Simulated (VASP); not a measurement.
# BaZrO3 (Pm-3m) in VASP: single point with r2SCAN

Aim: the single point of BaZrO3 with r2SCAN.

All numbers are computed with VASP 6.6.1; they aren't measurements. Logs are shortened: lines on timing, memory, paths and dates and some standing lists are left out, and cuts for length are marked.

## (1) The cell of the first run

Symmetry: Pm-3m, No. 221, cubic system. Conventional cell: a = 4.227 Å, b = 4.227 Å, c = 4.227 Å, α = 90.00°, β = 90.00°, γ = 90.00°. Ba (site symmetry m-3m) has 12 O at 2.99 Å and 8 Zr at 3.66 Å within 3.9 Å. Within 2.8 Å of O (site symmetry 4/mmm) lie 2 Zr at 2.11 Å. Zr (site symmetry m-3m) has 6 O at 2.11 Å within 2.8 Å.

## (2) Single point, r2SCAN

Contents of POSCAR:

```
BaZrO3
1.0
    4.2272125833      0.0000000000      0.0000000000
    0.0000000000      4.2272125833      0.0000000000
    0.0000000000      0.0000000000      4.2272125833
Ba O Zr
1 3 1
Direct
    0.0000000000      0.0000000000      0.0000000000
    0.5000000000      0.5000000000      0.0000000000
    0.0000000000      0.5000000000      0.5000000000
    0.5000000000      0.0000000000      0.5000000000
    0.5000000000      0.5000000000      0.5000000000
```

Contents of INCAR.step1:

```
PREC     = Accurate       # precision mode
ENCUT    = 660            # plane-wave cutoff, eV
ISMEAR   = 0              # smearing method
SIGMA    = 0.02           # smearing width, eV
LREAL    = F              # projectors in reciprocal space
LASPH    = T              # aspherical terms in the spheres
NELM     = 120            # most SCF steps
NBANDS   = 28             # bands
GGA      = PE             # functional
ALGO     = Normal         # electronic algorithm
EDIFF    = 1E-5           # SCF threshold, eV
LWAVE    = T              # write WAVECAR
LCHARG   = F              # write CHGCAR
GGA_COMPAT= F
```

Contents of INCAR.step2:

```
PREC     = Accurate       # precision mode
ENCUT    = 660            # plane-wave cutoff, eV
EDIFF    = 1E-6           # SCF threshold, eV
ISMEAR   = 0              # smearing method
SIGMA    = 0.02           # smearing width, eV
LREAL    = F              # projectors in reciprocal space
LASPH    = T              # aspherical terms in the spheres
NELM     = 120            # most SCF steps
ALGO     = Normal         # electronic algorithm
ISIF     = 2              # what is computed and relaxed
LWAVE    = F              # write WAVECAR
LCHARG   = F              # write CHGCAR
METAGGA  = R2SCAN         # meta-GGA
LMIXTAU  = T            
NBANDS   = 28             # bands
ISTART   = 1            
GGA_COMPAT= F
```

Contents of KPOINTS:

```
regular mesh
0
Gamma
  6 6 6
```

Potentials or basis: VASP PAW PBE potentials, release 64 (Ba_sv, O, Zr_sv).

On the command line:

```sh
> cat potpaw_PBE.64/Ba_sv/POTCAR potpaw_PBE.64/O/POTCAR potpaw_PBE.64/Zr_sv/POTCAR > POTCAR
> cp INCAR.step1 INCAR
> mpirun -np 1 vasp_std > vasp.out
> cp INCAR.step2 INCAR
> mpirun -np 1 vasp_std > vasp.out
```

OUTCAR:

```text
PREC = Accurate
   ENCUT = 660
   EDIFF = 1E-6
   ISMEAR = 0
   LREAL = F
   LASPH = T
   NELM = 120
   ISIF = 2
   METAGGA = R2SCAN
   ISTART = 1

 ion  position               nearest neighbor table
   1  0.000  0.000  0.000-   2 2.99   3 2.99   4 2.99   3 2.99   4 2.99   2 2.99   3 2.99   3 2.99
                             2 2.99   4 2.99   4 2.99   2 2.99   5 3.66   5 3.66   5 3.66   5 3.66
   2  0.500  0.500  0.000-   5 2.11   5 2.11   1 2.99   1 2.99   1 2.99   1 2.99
   3  0.000  0.500  0.500-   5 2.11   5 2.11   1 2.99   1 2.99   1 2.99   1 2.99
   4  0.500  0.000  0.500-   5 2.11   5 2.11   1 2.99   1 2.99   1 2.99   1 2.99
   5  0.500  0.500  0.500-   2 2.11   3 2.11   4 2.11   2 2.11   4 2.11   3 2.11   1 3.66   1 3.66
                             1 3.66   1 3.66   1 3.66   1 3.66   1 3.66   1 3.66

  LATTYP: Found a simple cubic cell.
 ALAT       =     4.2272125833

  Lattice vectors:

 A1 = (   4.2272125833,   0.0000000000,   0.0000000000)
 A2 = (   0.0000000000,   4.2272125833,   0.0000000000)
 A3 = (   0.0000000000,   0.0000000000,   4.2272125833)

Analysis of symmetry for initial positions (statically):
=====================================================================
 Subroutine PRICEL returns:
 Original cell was already a primitive cell.

 Routine SETGRP: Setting up the symmetry group for a
 simple cubic supercell.

 Subroutine GETGRP returns: Found 48 space group operations
 (whereof 48 operations were pure point group operations)
 out of a pool of 48 trial point group operations.

The static configuration has the point symmetry O_h .

Analysis of symmetry for dynamics (positions and initial velocities):
=====================================================================
 Subroutine PRICEL returns:
 Original cell was already a primitive cell.

 Routine SETGRP: Setting up the symmetry group for a
 simple cubic supercell.

 Subroutine GETGRP returns: Found 48 space group operations
 (whereof 48 operations were pure point group operations)
 out of a pool of 48 trial point group operations.

The dynamic configuration has the point symmetry O_h .

 Subroutine INISYM returns: Found 48 space group operations
 (whereof 48 operations are pure point group operations),
 and found     1 'primitive' translations

----------------------------------------------------------------------------------------

                                     Primitive cell

  volume of cell :      75.5374

  direct lattice vectors                    reciprocal lattice vectors
     4.227212583  0.000000000  0.000000000     0.236562506  0.000000000  0.000000000
     0.000000000  4.227212583  0.000000000     0.000000000  0.236562506  0.000000000
     0.000000000  0.000000000  4.227212583     0.000000000  0.000000000  0.236562506

  length of vectors
     4.227212583  4.227212583  4.227212583     0.236562506  0.236562506  0.236562506

  position of ions in fractional coordinates (direct lattice)
     0.000000000  0.000000000  0.000000000
     0.500000000  0.500000000  0.000000000
     0.000000000  0.500000000  0.500000000
     0.500000000  0.000000000  0.500000000
     0.500000000  0.500000000  0.500000000

  ion indices of the primitive-cell ions
   primitive index   ion index
                 1           1
                 2           2
                 3           3
                 4           4
                 5           5

----------------------------------------------------------------------------------------

 KPOINTS: regular mesh

Automatic generation of k-mesh.
 Grid dimensions read from file:
 generate k-points for:    6    6    6

 Generating k-lattice:

  Cartesian coordinates                     Fractional coordinates (reciprocal lattice)
     0.039427084  0.000000000  0.000000000     0.166666667  0.000000000  0.000000000
     0.000000000  0.039427084  0.000000000     0.000000000  0.166666667  0.000000000
     0.000000000  0.000000000  0.039427084     0.000000000  0.000000000  0.166666667

  Length of vectors
     0.039427084  0.039427084  0.039427084

  Shift w.r.t. Gamma in fractional coordinates (k-lattice)
     0.000000000  0.000000000  0.000000000

 Subroutine IBZKPT returns following result:
 ===========================================

 Found     20 irreducible k-points:

 Following reciprocal coordinates:
            Coordinates               Weight
  0.000000  0.000000  0.000000      1.000000
  0.166667  0.000000  0.000000      6.000000
  0.333333  0.000000  0.000000      6.000000
  0.500000  0.000000  0.000000      3.000000
  0.166667  0.166667  0.000000     12.000000
  0.333333  0.166667  0.000000     24.000000
[... 12 lines left out ...]
  0.500000  0.500000  0.333333      6.000000
  0.500000  0.500000  0.500000      1.000000
   k-points           NKPTS =     20   k-points in BZ     NKDIM =     20   number of bands    NBANDS=     28
   number of dos      NEDOS =    301   number of ions     NIONS =      5
   total plane-waves  NPLWV =  46656
   dimension x,y,z NGX =    36 NGY =   36 NGZ =   36
   dimension x,y,z NGXF=    72 NGYF=   72 NGZF=   72
   ions per type =               1   3   1
   NGX,Y,Z   is equivalent  to a cutoff of  14.16, 14.16, 14.16 a.u.
   NGXF,Y,Z  is equivalent  to a cutoff of  28.32, 28.32, 28.32 a.u.
 SYSTEM =  unknown system
   PREC   = accura    normal or accurate (medium, high low for compatibility)
   ISTART =      1    job   : 0-new  1-cont  2-samecut
   ICHARG =      0    charge: 1-file 2-atom 10-const
   ISPIN  =      1    spin polarized calculation?
   LNONCOLLINEAR =      F non collinear calculations
   LSORBIT =      F    spin-orbit coupling
   LASPH  =      T    aspherical Exc in radial PAW
   ENCUT  =  660.0 eV  48.51 Ry    6.96 a.u.   8.85  8.85  8.85*2*pi/ulx,y,z
   NELM   =    120;   NELMIN=  2; NELMDL=  0     # of ELM steps
   EDIFF  = 0.1E-05   stopping-criterion for ELM
   LREAL  =      F    real-space projection
   EDIFFG = 0.1E-04   stopping-criterion for IOM
   NSW    =      0    number of steps for IOM
   IBRION =     -1    ionic relax: 0-MD 1-quasi-New 2-CG
   NFREE  =      0    steps in history (QN), initial steepest desc. (CG)
   ISIF   =      2    stress and relaxation
   ISYM   =      2    0-nonsym 1-usesym 2-fastsym
   POTIM  = 0.5000    time-step for ionic-motion
   TEBEG  =    0.0;   TEEND  =   0.0 temperature during run
   PSTRESS=    0.0 pullay stress
   NELECT =      40.0000    total number of electrons
   NUPDOWN=      -1.0000    fix difference up-down
   EMIN   =  10.00;   EMAX   =-10.00  energy-range for DOS
   EFERMI =   0.00;   METHOD = LEGACY
   ISMEAR =     0;   SIGMA  =   0.02  broadening in eV -4-tet -1-fermi 0-gaus
   EFERMI_NEDOS =   21; number of points for ismear=-14 and -15
   IALGO  =     38    algorithm
   IMIX   =      4    mixing-type and parameters
     AMIX     =   0.40;   BMIX     =  1.00
     AMIX_MAG =   1.60;   BMIX_MAG =  1.00
  volume/ion in A,a.u.               =      15.11       101.95
  Fermi-wavevector in a.u.,A,eV,Ry     =   1.324466  2.502877 23.867470  1.754210
  Thomas-Fermi vector in A             =   2.453998
   LORBIT       =      0    0 simple, 1 ext, 2 COOP (PROOUT), +10 PAW based schemes
   METAGGA = R2SCAN    functional components
   LHFCALC =     F    Hartree Fock is set to
   AEXX    =    0.0000 exact exchange contribution
   IVDW    =     0    specifies the selected vdW correction
   LEPSILON=     F    determine dielectric tensor
   LRPA    =     F    only Hartree local field effects (RPA)
 non-spin polarized calculation
 Gauss-broadening in eV      SIGMA  =   0.02
  energy-cutoff  :      660.00
  volume of cell :       75.54
 maximum number of plane-waves:      2945
 NGX is ok and might be reduce to    36
   NGX = 17   NGY = 17   NGZ = 17

 number of electron      40.0000022 magnetization

 Free energy of the ion-electron system (eV)
  ---------------------------------------------------
  ext. energy  EPLUGINS =         0.00000000
  ---------------------------------------------------
  free energy    TOTEN  =       -85.11910123 eV

  energy without entropy =      -85.11910123  energy(sigma->0) =      -85.11910123

 E-fermi :   3.3862     XC(G=0): -11.2506

 val. band max:        3.3023253059   @ k =   0.5000   0.5000   0.5000
 cond. band min:       6.9442681782   @ k =   0.0000   0.0000   0.0000
 fundamental gap:      3.6419428723
 Fermi energy:         3.3861577242

 k-point     1 :       0.0000    0.0000    0.0000
  band No.  band energies     occupation
      1     -45.3757      2.00000
      2     -22.7840      2.00000
      3     -22.7840      2.00000
      4     -22.7840      2.00000
      5     -22.7740      2.00000
      6     -13.9948      2.00000
[... 20 lines left out ...]
     27      11.0040      0.00000
     28      11.0040      0.00000

 k-point     2 :       0.1667    0.0000    0.0000
  band No.  band energies     occupation
      1     -45.3749      2.00000
      2     -22.9219      2.00000
      3     -22.7824      2.00000
      4     -22.7824      2.00000
      5     -22.6868      2.00000
      6     -13.9940      2.00000
[... 20 lines left out ...]
     27      11.0050      0.00000
     28      11.8565      0.00000

 k-point     3 :       0.3333    0.0000    0.0000
  band No.  band energies     occupation
      1     -45.3732      2.00000
      2     -23.0728      2.00000
      3     -22.7794      2.00000
      4     -22.7794      2.00000
      5     -22.6322      2.00000
      6     -14.0803      2.00000
[... 20 lines left out ...]
     27      11.4273      0.00000
     28      11.6691      0.00000

 k-point     4 :       0.5000    0.0000    0.0000
  band No.  band energies     occupation
      1     -45.3724      2.00000
      2     -23.1384      2.00000
      3     -22.7778      2.00000
      4     -22.7778      2.00000
      5     -22.6124      2.00000
      6     -14.1306      2.00000
[... 454 lines left out ...]
     27      12.0062      0.00000
     28      12.6886      0.00000

 k-point    19 :       0.5000    0.5000    0.3333
  band No.  band energies     occupation
      1     -45.3668      2.00000
      2     -23.0248      2.00000
      3     -23.0248      2.00000
      4     -22.9626      2.00000
      5     -22.6626      2.00000
      6     -13.1042      2.00000
[... 20 lines left out ...]
     27      12.2677      0.00000
     28      12.9978      0.00000

 k-point    20 :       0.5000    0.5000    0.5000
  band No.  band energies     occupation
      1     -45.3659      2.00000
      2     -23.0227      2.00000
      3     -23.0227      2.00000
      4     -23.0227      2.00000
      5     -22.6545      2.00000
      6     -12.8368      2.00000
[... 20 lines left out ...]
     27      12.8793      0.00000
     28      12.8793      0.00000

------------------------ aborting loop because EDIFF is reached ----------------------------------------

  FORCE on cell =-STRESS in cart. coord.  units (eV):
  Direction    XX          YY          ZZ          XY          YZ          ZX
  --------------------------------------------------------------------------------------
  -------------------------------------------------------------------------------------
  Total       -0.8345357     -0.8345357     -0.8345357      0.0000000     -0.0000000      0.0000000
  in kB      -17.7008143    -17.7008143    -17.7008143      0.0000000     -0.0000000      0.0000000
  external PRESSURE =     -17.7008143 kB  Pullay stress =       0.0000000 kB

 VOLUME and BASIS-vectors are now :
 -----------------------------------------------------------------------------
  energy-cutoff  :      660.00
  volume of cell :       75.54
      direct lattice vectors                 reciprocal lattice vectors
     4.227212583  0.000000000  0.000000000     0.236562506  0.000000000  0.000000000
     0.000000000  4.227212583  0.000000000     0.000000000  0.236562506  0.000000000
     0.000000000  0.000000000  4.227212583     0.000000000  0.000000000  0.236562506

 POSITION                                       TOTAL-FORCE (eV/Angst)
 -----------------------------------------------------------------------------------
      0.00000      0.00000      0.00000         0.000000      0.000000      0.000000
      2.11361      2.11361      0.00000         0.000000      0.000000      0.000000
      0.00000      2.11361      2.11361         0.000000      0.000000      0.000000
      2.11361      0.00000      2.11361         0.000000      0.000000      0.000000
      2.11361      2.11361      2.11361         0.000000      0.000000      0.000000
 -----------------------------------------------------------------------------------
    total drift:                                0.000000      0.000000      0.000000

  FREE ENERGIE OF THE ION-ELECTRON SYSTEM (eV)
  ---------------------------------------------------
  free  energy   TOTEN  =       -85.1191012274 eV

  energy  without entropy=      -85.1191012274  energy(sigma->0) =      -85.11910123
```

It took 4.7 min on 1 thread of Intel Xeon (Emerald Rapids), shared host; peak memory 0.25 GiB.

Results:

```
Free energy            : -85.1191 eV
Pressure               : -1.8 GPa
Band gap on the k mesh : 3.64 eV (least direct gap 3.91 eV)
```

Caveat: the PAW data sets were made with another functional, which shifts forces and pressure a little; spin-orbit coupling is left out, which moves the levels of the heavy elements. A k mesh can miss the band edges.
